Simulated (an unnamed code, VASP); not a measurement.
# One calculation of AlNi3, two programs

INCAR

```
ALGO = Fast
EDIFF = 1E-6
ENCUT = 520
GGA = PS
ISIF = 2
ISMEAR = 0
LASPH = T
LCHARG = T
LELF = T
LREAL = F
LVHAR = T
LWAVE = F
NBANDS = 24
NELM = 60
PREC = Accurate
SIGMA = 0.15
```

Contents of KPOINTS:

```
k-points
0
Gamma
  14 14 14
```

File POSCAR:

```
AlNi3
1.0
   -0.1355944150      2.7617221448      2.7617221448
    2.7617221448     -0.1355944150      2.7617221448
    2.7617221448      2.7617221448     -0.1355944150
Al Ni
1 3
Direct
    0.5000000000      0.5000000000      0.5000000000
    0.2500000000      0.2500000000      0.2500000000
    0.0000000000      0.0000000000      0.0000000000
    0.7500000000      0.7500000000      0.7500000000
```

Input for the unnamed code:

```yaml
crystal:
  lattice:
    - [-0.135594415, 2.7617221448, 2.7617221448]
    - [2.7617221448, -0.135594415, 2.7617221448]
    - [2.7617221448, 2.7617221448, -0.135594415]
  atoms:
    - { symbol: Al, position: [0.5, 0.5, 0.5] }
    - { symbol: Ni, position: [0.25, 0.25, 0.25] }
    - { symbol: Ni, position: [0.0, 0.0, 0.0] }
    - { symbol: Ni, position: [0.75, 0.75, 0.75] }
basis:
  ecutwfc: 520.0
kpoints:
  mp_grid: { grid: [14, 14, 14] }
hamiltonian:
  xc: pbesol
  pseudopotentials: { kind: paw, paw: { folder: soft_1 } }
scf:
  occupations: { method: gaussian, width: 0.15 }
output:
  forces: true
  stress: true
  eigenvalues: true
```

Alike in both runs: task single point; functional PBEsol; k mesh 14 × 14 × 14; occupations gaussian, width 0.15 eV; no spin polarisation.

```csv
,VASP,unnamed code
version,VASP 6.6.1,unnamed code
potentials or method,"VASP PAW PBE potentials, release 64 (Al, Ni)","scalar-relativistic, plane waves, PAW"
plane-wave cutoff (eV),520,520
valence electrons in the cell,33,57
```

```tsv
	VASP	unnamed code	unnamed code less VASP
gap on the k mesh at the Fermi level (eV)	none	none	-
pressure (GPa)	-4.5	-4.6	-0.10
traceless stress, the component that is largest in VASP (GPa)	7.61	7.67	+0.056
rms of the force components (eV/Å)	0.038	0.042	+0.0038
```

VASP's potentials were made for PBE, not for PBEsol, and the unnamed code warns of the same on its side. Atom by atom the forces differ by 0.004 eV/Å (rms over components). A gap of «none» marks a metal or a gap that the smearing closes. VASP's potentials hold 33 valence electrons a cell and the unnamed code's 57, so a difference there can come from the potentials and not from the codes.

How long it took:

|  | unnamed code | VASP |
| --- | --- | --- |
| wall time | 9.8 s | not given |
| run on | 4 threads | 1 core |
| processor | AMD EPYC 7R43 (Zen 3) | virtual AMD Turin |
| launch command | `dft run input.yaml --threads 4 --pin off --max-ram 8192MiB --backend cpu --events-out ev --progress --plain --runs-dir out` | `mpirun -np 1 vasp_std > vasp.out` |

Each time is that of a single run on a host shared with other jobs, which can slow it. A time includes anything else that the run computed. The unnamed code was a development build. These times show the scale of the cost.
